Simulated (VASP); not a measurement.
The system is LiF.

```
Li F
1.0
    -2.95986   -0.04984   -0.03293
     1.43671   -2.53172    0.03884
     0.16375   -0.12831   14.52103
Li F
6 6
Direct
  0.46773 0.47002 0.16919
  0.50638 0.50018 0.66507
  0.95086 0.46579 0.32769
  0.04050 0.52404 0.83115
  0.51247 0.02753 0.00046
  0.53432 0.00586 0.50175
  0.00567 0.51947 0.08490
  0.01241 0.52347 0.58189
  0.49301 0.45864 0.41652
  0.48827 0.50237 0.91938
  0.00997 0.01454 0.25281
  0.97841 0.98809 0.74920
```

* Program: VASP 6.6.1
* Task: relaxation of cell and atoms
* Functional: PBE
* Potentials or basis: VASP PAW PBE potentials, release 64 (Li_sv, F)
* Cutoff: 600 eV
* k mesh: 6 × 6 × 1
* Occupations: gaussian, width 0.1 eV
* Spin: no spin polarisation

At the start: pressure 1.4 GPa; volume 9.15 Å³/atom.

Task: How do energy, volume and symmetry change on relaxing?

Result: Over 53 steps the energy falls by 78.8 meV/atom and the volume is 8.31 Å³/atom (-9.2 %); space group P1 (No. 1, to 0.1 Å) before, Fm-3m (No. 225, to 0.1 Å).

Step by step:
| step | energy change (eV) | largest force (eV/Å) | pressure (GPa) | volume (Å³) |
| --- | --- | --- | --- | --- |
| 1 | 0.0000 | 0.8578 | 1.41 | 109.83 |
| 3 | -0.1335 | 0.2745 | -0.60 | 112.46 |
| 5 | -0.1682 | 0.1426 | -0.27 | 111.37 |
| 7 | -0.1750 | 0.0749 | 0.17 | 110.50 |
| 9 | -0.1789 | 0.0772 | -0.04 | 110.84 |
| 11 | -0.1853 | 0.0981 | -0.20 | 111.03 |
| 13 | -0.1890 | 0.2763 | -0.46 | 111.30 |
| 15 | -0.1943 | 0.3098 | -0.53 | 111.26 |
| 17 | -0.2173 | 0.4507 | -0.84 | 111.10 |
| 19 | -0.2586 | 1.0456 | -2.16 | 110.46 |
| 21 | -0.2685 | 0.9270 | -2.00 | 110.59 |
| 23 | -0.2794 | 0.9417 | -2.05 | 110.32 |
| 25 | -0.2958 | 0.9225 | -1.98 | 109.76 |
| 27 | -0.3790 | 0.5975 | -1.63 | 108.42 |
| 29 | -0.4483 | 1.0199 | 0.78 | 103.13 |
| 31 | -0.5196 | 0.5329 | -0.11 | 104.23 |
| 33 | -0.6663 | 0.7304 | 2.43 | 98.30 |
| 35 | -0.7569 | 0.3843 | 0.93 | 99.98 |
| 37 | -0.8498 | 0.2123 | -0.19 | 100.89 |
| 39 | -0.8911 | 0.2049 | -0.50 | 100.85 |
| 41 | -0.9141 | 0.1775 | -0.07 | 100.01 |
| 43 | -0.9314 | 0.1429 | 0.15 | 99.54 |
| 45 | -0.9366 | 0.0639 | -0.03 | 99.75 |
| 47 | -0.9399 | 0.0413 | -0.06 | 99.77 |
| 49 | -0.9414 | 0.0343 | 0.01 | 99.66 |
| 51 | -0.9432 | 0.0452 | 0.03 | 99.62 |
| 53 | -0.9451 | 0.0235 | -0.03 | 99.69 |

Final structure:
```
Li F
1.0
    -2.86298   -0.00081    0.00071
     1.43047   -2.47895    0.00123
    -0.00682   -0.00947   14.04381
Li F
6 6
Direct
  0.41576 0.33004 0.16638
  0.41447 0.33594 0.66691
  0.08850 0.66742 0.33311
  0.08152 0.67133 0.83347
  0.74597 0.99738 0.99994
  0.75545 0.00463 0.50008
  0.07958 0.65980 0.08317
  0.08567 0.66804 0.58357
  0.42242 0.33383 0.41659
  0.41203 0.33129 0.91675
  0.75253 0.99838 0.24981
  0.74611 0.00193 0.75023
```

Caveat: the k points lie up to 0.45 Å⁻¹ apart in the final cell; the cutoff is under 1.25 times the usual one of these potentials, so pressure, stress and relaxed cells hold a basis-set (Pulay) error.

Cost: the PBE cell relaxation behind this (12 atoms in its input) needed 67 min (wall time) on one MPI rank of Intel Xeon Platinum 8259CL (Skylake/Cascade Lake). The command was `mpirun -np 1 vasp_std > vasp.out`. The host was shared, so the time is rough.
